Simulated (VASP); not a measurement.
Bi2Te2Se: single point with PBEsol+D3(BJ)

Bi2Te2Se:

```
CELL_PARAMETERS angstrom
2.16097 1.24764 10.58557
-2.16097 1.24764 10.58557
0.00000 -2.49527 10.58557
ATOMIC_POSITIONS crystal
Bi 0.60828 0.60828 0.60828
Bi 0.39172 0.39172 0.39172
Te 0.21960 0.21960 0.21960
Te 0.78040 0.78040 0.78040
Se 0.00000 0.00000 0.00000
```

* Program: VASP 6.6.1
* Task: single point
* Functional: PBEsol
* Dispersion: D3(BJ)
* Potentials or basis: VASP PAW PBE potentials, release 64 (Bi_d, Te, Se)
* Cutoff: 500 eV
* k mesh: 6 × 6 × 6
* Occupations: gaussian, width 0.1 eV
* Spin: no spin polarisation
* Dipole correction: no
* Further INCAR settings: ALGO = Normal; EDIFF = 1e-06; NBANDS = 32

The pressure is -3.3 GPa and the largest force is 0.081 eV/Å. The band gap on the k mesh is 0.40 eV. The dispersion energy per atom is -0.391 eV.

Forces on the atoms (eV/Å):
```
Bi   0.000  0.000  0.081
Bi   0.000  0.000 -0.081
Te   0.000  0.000  0.017
Te   0.000  0.000 -0.017
Se   0.000  0.000  0.000
```

Levels at points of the mesh, in eV from the valence-band top:
```
           k point  band 21  band 22  band 23  band 24  band 25  band 26  band 27  band 28
(0.00, 0.00, 0.00)    -1.01    -0.60    -0.60     0.00     0.40     1.38     1.38     2.17
(0.50, 0.00, 0.00)    -2.16    -1.60    -0.81    -0.53     1.06     2.00     2.87     3.09
(0.50, 0.50, 0.00)    -1.78    -1.36    -1.04    -0.93     1.60     1.74     2.42     2.97
(0.50, 0.50, 0.50)    -0.93    -0.71    -0.71    -0.52     0.79     1.54     1.54     2.08
```

Wall time 27 min on 1 thread of Oxide Virtual Turin-like Processor, with other jobs on the host, peak memory 0.95 GiB.

Caveat: the cell stands under tension; the PAW data sets were made with another functional, which shifts forces and pressure a little; spin-orbit coupling is left out, which moves the levels of the heavy elements. A k mesh can miss the band edges.
